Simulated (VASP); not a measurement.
Runs of VASP 6.6.1 on BN. The structure is that of space group P6_3mc (No. 186), or close to it. The cells are those of the table. 

| cell | gap on the mesh (eV) | pressure (GPa) | largest force (eV/Å) |
| --- | --- | --- | --- |
| a = 2.544, b = 2.544, c = 4.271 Å, angles 90.0, 90.0, 120.0°, 4 atoms | 5.70 | (a) | 0.04 |
| a = 2.506, b = 2.506, c = 4.271 Å, angles 90.0, 90.0, 120.0°, 4 atoms | 5.60 | 6.1 | 0.01 |
| a = 2.544, b = 2.544, c = 4.334 Å, angles 90.0, 90.0, 120.0°, 4 atoms | 5.66 | -11.1 | 0.11 |
| a = 2.506, b = 2.506, c = 4.334 Å, angles 90.0, 90.0, 120.0°, 4 atoms | 5.56 | (c) | 0.10 |
| a = 2.620, b = 2.620, c = 4.145 Å, angles 90.0, 90.0, 120.0°, 4 atoms | 5.93 | (b) | 0.01 |
| a = 2.544, b = 2.544, c = 4.145 Å, angles 90.0, 90.0, 120.0°, 4 atoms | 5.77 | 5.7 | 0.01 |
| a = 2.506, b = 2.506, c = 4.208 Å, angles 90.0, 90.0, 120.0°, 4 atoms | 5.64 | 12.1 | 0.04 |

Alike in all rows: task single point; level r2SCAN; potentials or basis VASP PAW PBE potentials, release 64 (B_h, N_h); no spin polarisation; k mesh 12 × 12 × 6; cutoff (eV) 1460; smearing gaussian 0.05 eV.

Question: Fill in the values left out.

Answer: (a) -6.1; (b) -15.2; (c) 0.7.

Caveats: the PAW data sets were made with another functional, which shifts forces and pressure a little; the stress differs along the axes, from -16 to -1 GPa (at least some runs); the stress differs along the axes, from -14 to 16 GPa (at least some runs); the stress differs along the axes, from -29 to -2 GPa (at least some runs); the stress differs along the axes, from -28 to 15 GPa (at least some runs); the stress differs along the axes, from -29 to 12 GPa (at least some runs); the stress differs along the axes, from 0 to 16 GPa (at least some runs).

A k mesh can miss the band edges.

Time and hardware: 7 timed runs behind this (r2SCAN single point; inputs of 4 atoms) needed 3.2 to 14 min of wall time each (median 4 min), on one MPI rank of various AMD EPYC and Intel Xeon processors. Launch command: `mpirun -np 1 vasp_std > vasp.out`. The hosts were shared with other jobs, which can slow a run.
